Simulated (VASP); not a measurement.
# PmTe2 (P-3m1) in VASP: single point with PBEsol

Aim: the single point of PmTe2 with PBEsol.

All numbers are computed with VASP 6.6.1; they aren't measurements. Logs are shortened: lines on timing, memory, paths and dates and some standing lists are left out, and cuts for length are marked.

### Step 1. The cell of the first run

Symmetry: P-3m1, No. 164, trigonal system. Conventional cell: a = 4.350 Å, b = 4.350 Å, c = 6.374 Å, α = 90.00°, β = 90.00°, γ = 120.00°. Pm (site symmetry -3m) has 6 Te at 3.07 Å within 4.0 Å. Within 4.0 Å of Te (site symmetry 3m) lie 3 Pm at 3.07 Å and 3 Te at 3.78 Å.

### Step 2. Single point, PBEsol, collinear spin, ferromagnetic start

INCAR reads:

```
SYSTEM = PmTe2
PREC = Accurate
ENCUT = 520
EDIFF = 1E-6
ISMEAR = 0
SIGMA = 0.05
LREAL = .FALSE.
LASPH = .TRUE.
NELM = 150
ALGO = Normal
ISIF = 2
LWAVE = .FALSE.
LCHARG = .FALSE.
ISPIN = 2
MAGMOM = 4.62 0 0
LORBIT = 11
LMAXMIX = 6
GGA = PS
NBANDS = 24
```

KPOINTS reads:

```
Automatic mesh
0
G
  8 8 6
  0 0 0
```

POSCAR reads:

```
PmTe2
1.0
    4.3498632221      0.0000000000      0.0000000000
   -2.1749316110      3.7670920533      0.0000000000
    0.0000000000      0.0000000000      6.3735834827
Pm Te
1 2
Direct
    0.0000000000      0.0000000000      0.0000000000
    0.3333333333      0.6666666667      0.2779786151
    0.6666666667      0.3333333333      0.7220213849
```

Potentials or basis: VASP PAW PBE potentials, release 64 (Pm, Te).

The run is started by

```
$ cat potpaw_PBE.64/Pm/POTCAR potpaw_PBE.64/Te/POTCAR > POTCAR
$ mpirun -np 1 vasp_std > vasp.out
```

OUTCAR:

```text
SYSTEM = PmTe2
   PREC = Accurate
   ENCUT = 520
   EDIFF = 1E-6
   ISMEAR = 0
   LREAL = .FALSE.
   LASPH = .TRUE.
   NELM = 150
   ISIF = 2
   ISPIN = 2
   LORBIT = 11
   GGA = PS

 ion  position               nearest neighbor table
   1  0.000  0.000  0.000-   2 3.07   3 3.07   2 3.07   3 3.07   3 3.07   2 3.07
   2  0.333  0.667  0.278-   1 3.07   1 3.07   1 3.07
   3  0.667  0.333  0.722-   1 3.07   1 3.07   1 3.07

  LATTYP: Found a hexagonal cell.
 ALAT       =     4.3498632221
 C/A-ratio  =     1.4652376770

  Lattice vectors:

 A1 = (   4.3498632221,   0.0000000000,   0.0000000000)
 A2 = (  -2.1749316110,   3.7670920533,   0.0000000000)
 A3 = (   0.0000000000,   0.0000000000,   6.3735834827)

Analysis of symmetry for initial positions (statically):
=====================================================================
 Subroutine PRICEL returns:
 Original cell was already a primitive cell.

 Routine SETGRP: Setting up the symmetry group for a
 hexagonal supercell.

 Subroutine GETGRP returns: Found 12 space group operations
 (whereof 12 operations were pure point group operations)
 out of a pool of 24 trial point group operations.

The static configuration has the point symmetry D_3d.

Analysis of symmetry for dynamics (positions and initial velocities):
=====================================================================
 Subroutine PRICEL returns:
 Original cell was already a primitive cell.

 Routine SETGRP: Setting up the symmetry group for a
 hexagonal supercell.

 Subroutine GETGRP returns: Found 12 space group operations
 (whereof 12 operations were pure point group operations)
 out of a pool of 24 trial point group operations.

The dynamic configuration has the point symmetry D_3d.

Analysis of structural, dynamic, and magnetic symmetry:
=====================================================================
 Subroutine PRICEL returns:
 Original cell was already a primitive cell.

 Routine SETGRP: Setting up the symmetry group for a
 hexagonal supercell.

 Subroutine GETGRP returns: Found 12 space group operations
 (whereof 12 operations were pure point group operations)
 out of a pool of 24 trial point group operations.

The overall configuration has the point symmetry D_3d.

 Subroutine INISYM returns: Found 12 space group operations
 (whereof 12 operations are pure point group operations),
 and found     1 'primitive' translations

----------------------------------------------------------------------------------------

                                     Primitive cell

  volume of cell :     104.4397

  direct lattice vectors                    reciprocal lattice vectors
     4.349863222  0.000000000  0.000000000     0.229892286  0.132728373  0.000000000
    -2.174931611  3.767092053  0.000000000     0.000000000  0.265456746  0.000000000
     0.000000000  0.000000000  6.373583483     0.000000000  0.000000000  0.156897608

  length of vectors
     4.349863222  4.349863222  6.373583483     0.265456746  0.265456746  0.156897608

  position of ions in fractional coordinates (direct lattice)
     0.000000000  0.000000000  0.000000000
     0.333333333  0.666666667  0.277978615
     0.666666667  0.333333333  0.722021385

  ion indices of the primitive-cell ions
   primitive index   ion index
                 1           1
                 2           2
                 3           3

----------------------------------------------------------------------------------------

 KPOINTS: Automatic mesh

Automatic generation of k-mesh.
 Grid dimensions read from file:
 generate k-points for:    8    8    6

 Generating k-lattice:

  Cartesian coordinates                     Fractional coordinates (reciprocal lattice)
     0.028736536  0.016591047  0.000000000     0.125000000 -0.000000000  0.000000000
     0.000000000  0.033182093  0.000000000     0.000000000  0.125000000  0.000000000
     0.000000000  0.000000000  0.026149601     0.000000000  0.000000000  0.166666667

  Length of vectors
     0.033182093  0.033182093  0.026149601

  Shift w.r.t. Gamma in fractional coordinates (k-lattice)
     0.000000000  0.000000000  0.000000000

 Subroutine IBZKPT returns following result:
 ===========================================

 Found     50 irreducible k-points:

 Following reciprocal coordinates:
            Coordinates               Weight
  0.000000  0.000000  0.000000      1.000000
  0.125000  0.000000  0.000000      6.000000
  0.250000  0.000000  0.000000      6.000000
  0.375000  0.000000  0.000000      6.000000
  0.500000  0.000000  0.000000      3.000000
  0.125000  0.125000  0.000000      6.000000
[... 16 lines left out ...]
 -0.125000  0.500000  0.166667     12.000000
  0.250000  0.250000  0.166667     12.000000
 [... further k-points ...]
   k-points           NKPTS =     50   k-points in BZ     NKDIM =     50   number of bands    NBANDS=     24
   number of dos      NEDOS =    301   number of ions     NIONS =      3
   total plane-waves  NPLWV =  49152
   dimension x,y,z NGX =    32 NGY =   32 NGZ =   48
   dimension x,y,z NGXF=    64 NGYF=   64 NGZF=   96
   ions per type =               1   2
   NGX,Y,Z   is equivalent  to a cutoff of  12.23, 12.23, 12.52 a.u.
   NGXF,Y,Z  is equivalent  to a cutoff of  24.46, 24.46, 25.04 a.u.
 SYSTEM =  PmTe2
   PREC   = accura    normal or accurate (medium, high low for compatibility)
   ISTART =      0    job   : 0-new  1-cont  2-samecut
   ICHARG =      2    charge: 1-file 2-atom 10-const
   ISPIN  =      2    spin polarized calculation?
   LNONCOLLINEAR =      F non collinear calculations
   LSORBIT =      F    spin-orbit coupling
   LASPH  =      T    aspherical Exc in radial PAW
   ENCUT  =  520.0 eV  38.22 Ry    6.18 a.u.   8.09  8.09 11.85*2*pi/ulx,y,z
   NELM   =    150;   NELMIN=  2; NELMDL= -5     # of ELM steps
   EDIFF  = 0.1E-05   stopping-criterion for ELM
   LREAL  =      F    real-space projection
   EDIFFG = 0.1E-04   stopping-criterion for IOM
   NSW    =      0    number of steps for IOM
   IBRION =     -1    ionic relax: 0-MD 1-quasi-New 2-CG
   NFREE  =      0    steps in history (QN), initial steepest desc. (CG)
   ISIF   =      2    stress and relaxation
   ISYM   =      2    0-nonsym 1-usesym 2-fastsym
   POTIM  = 0.5000    time-step for ionic-motion
   TEBEG  =    0.0;   TEEND  =   0.0 temperature during run
   PSTRESS=    0.0 pullay stress
   NELECT =      27.0000    total number of electrons
   NUPDOWN=      -1.0000    fix difference up-down
   EMIN   =  10.00;   EMAX   =-10.00  energy-range for DOS
   EFERMI =   0.00;   METHOD = LEGACY
   ISMEAR =     0;   SIGMA  =   0.05  broadening in eV -4-tet -1-fermi 0-gaus
   EFERMI_NEDOS =   21; number of points for ismear=-14 and -15
   IALGO  =     38    algorithm
   IMIX   =      4    mixing-type and parameters
     AMIX     =   0.40;   BMIX     =  1.00
     AMIX_MAG =   1.60;   BMIX_MAG =  1.00
  volume/ion in A,a.u.               =      34.81       234.93
  Fermi-wavevector in a.u.,A,eV,Ry     =   1.042896  1.970787 14.798127  1.087632
  Thomas-Fermi vector in A             =   2.177581
   LORBIT       =     11    0 simple, 1 ext, 2 COOP (PROOUT), +10 PAW based schemes
   GGA     = PS    functional components
   LHFCALC =     F    Hartree Fock is set to
   AEXX    =    0.0000 exact exchange contribution
   IVDW    =     0    specifies the selected vdW correction
   LEPSILON=     F    determine dielectric tensor
   LRPA    =     F    only Hartree local field effects (RPA)
 spin polarized calculation
 Gauss-broadening in eV      SIGMA  =   0.05
  energy-cutoff  :      520.00
  volume of cell :      104.44
 maximum number of plane-waves:      2832
   NGX = 17   NGY = 17   NGZ = 23

 number of electron      27.0000002 magnetization       3.9397930

 Free energy of the ion-electron system (eV)
  ---------------------------------------------------
  ext. energy  EPLUGINS =         0.00000000
  ---------------------------------------------------
  free energy    TOTEN  =       -17.60515895 eV

  energy without entropy =      -17.59259446  energy(sigma->0) =      -17.59887671

 E-fermi :   4.3967     XC(G=0):  -9.2863

 val. band max:        4.3928026745   @ k =   0.2500   0.2500   0.1667
 cond. band min:       4.3974744986   @ k =   0.2500   0.2500   0.5000
 fundamental gap:      0.0046718242
 Fermi energy:         4.3967030135

 spin component 1

 k-point     1 :       0.0000    0.0000    0.0000
  band No.  band energies     occupation
      1     -33.7866      1.00000
      2     -14.2297      1.00000
      3     -14.0536      1.00000
      4     -14.0536      1.00000
      5      -6.2874      1.00000
      6      -4.8051      1.00000
[... 16 lines left out ...]
     23       9.0817      0.00000
     24       9.1638      0.00000
[... 598 lines left out ...]
      2     -14.2427      1.00000
      3     -14.1628      1.00000
      4     -14.1418      1.00000
      5      -5.3584      1.00000
      6      -5.1034      1.00000
[... 16 lines left out ...]
     23       9.6329      0.00000
     24      10.3663      0.00000

 [... further k-points ...]

 spin component 2

 k-point     1 :       0.0000    0.0000    0.0000
  band No.  band energies     occupation
      1     -31.8527      1.00000
      2     -12.8835      1.00000
      3     -12.6604      1.00000
      4     -12.6604      1.00000
      5      -6.3666      1.00000
      6      -4.8412      1.00000
[... 16 lines left out ...]
     23       9.2730      0.00000
     24       9.2764      0.00000
[... 598 lines left out ...]
      2     -12.9065      1.00000
      3     -12.7944      1.00000
      4     -12.7659      1.00000
      5      -5.4198      1.00000
      6      -5.1679      1.00000
[... 16 lines left out ...]
     23      10.0857      0.00000
     24      10.7576      0.00000

 [... further k-points ...]
[... 5 lines left out ...]
  --------------------------------------------------------------------------------------
  -------------------------------------------------------------------------------------
  Total        0.1452754      0.1452754     -0.3232497      0.0000000     -0.0000000      0.0000000
  in kB        2.2286258      2.2286258     -4.9588749      0.0000000     -0.0000000      0.0000000
  external PRESSURE =      -0.1672078 kB  Pullay stress =       0.0000000 kB

 VOLUME and BASIS-vectors are now :
 -----------------------------------------------------------------------------
  energy-cutoff  :      520.00
  volume of cell :      104.44
      direct lattice vectors                 reciprocal lattice vectors
     4.349863222  0.000000000  0.000000000     0.229892286  0.132728373  0.000000000
    -2.174931611  3.767092053  0.000000000     0.000000000  0.265456746  0.000000000
     0.000000000  0.000000000  6.373583483     0.000000000  0.000000000  0.156897608

 POSITION                                       TOTAL-FORCE (eV/Angst)
 -----------------------------------------------------------------------------------
      0.00000      0.00000      0.00000         0.000000      0.000000      0.000000
     -0.00000      2.51139      1.77172         0.000000      0.000000     -0.039186
      2.17493      1.25570      4.60186        -0.000000     -0.000000      0.039186
 -----------------------------------------------------------------------------------
    total drift:                               -0.000000     -0.000000     -0.000000

  FREE ENERGIE OF THE ION-ELECTRON SYSTEM (eV)
  ---------------------------------------------------
  free  energy   TOTEN  =       -17.6051589549 eV

  energy  without entropy=      -17.5925944630  energy(sigma->0) =      -17.59887671

 total charge

# of ion       s       p       d       f       tot
--------------------------------------------------
    1        2.007   5.562   0.513   4.237  12.318
    2        1.381   1.997   0.018   0.000   3.396
    3        1.381   1.997   0.018   0.000   3.396
--------------------------------------------------
tot          4.769   9.556   0.549   4.237  19.111

 magnetization (x)

# of ion       s       p       d       f       tot
--------------------------------------------------
    1       -0.011  -0.001   0.037   4.130   4.156
    2       -0.005  -0.100   0.001   0.000  -0.104
    3       -0.005  -0.100   0.001   0.000  -0.104
--------------------------------------------------
tot         -0.020  -0.201   0.039   4.130   3.948
```

Wall time 15 min (1 thread of AMD EPYC 7R13 (Zen 3), shared host); peak memory 0.38 GiB.

What came out:

```yaml
Free_energy: -17.6052 eV
Pressure: 0.0 GPa
Largest_force: 0.039 eV/Å
Net_moment: 3.94 μB per cell
Site_moments: Pm +4.16; Te -0.10 μB
Valence_electrons_inside_the_program's_atomic_spheres: Pm 12.32; Te 3.40
```

Forces in eV/Å, atoms in the order of the input:
```
Pm   0.000  0.000  0.000
Te   0.000  0.000 -0.039
Te   0.000  0.000  0.039
```

Caveat: the magnetic or orbital state may not be the lowest; the PAW data sets were made with another functional, which shifts forces and pressure a little; spin-orbit coupling is left out, which moves the levels of the heavy elements; without U or exact exchange the f levels are misplaced, which can close gaps and shift moments and volumes. The state reached can hang on the start; a lower one may exist.
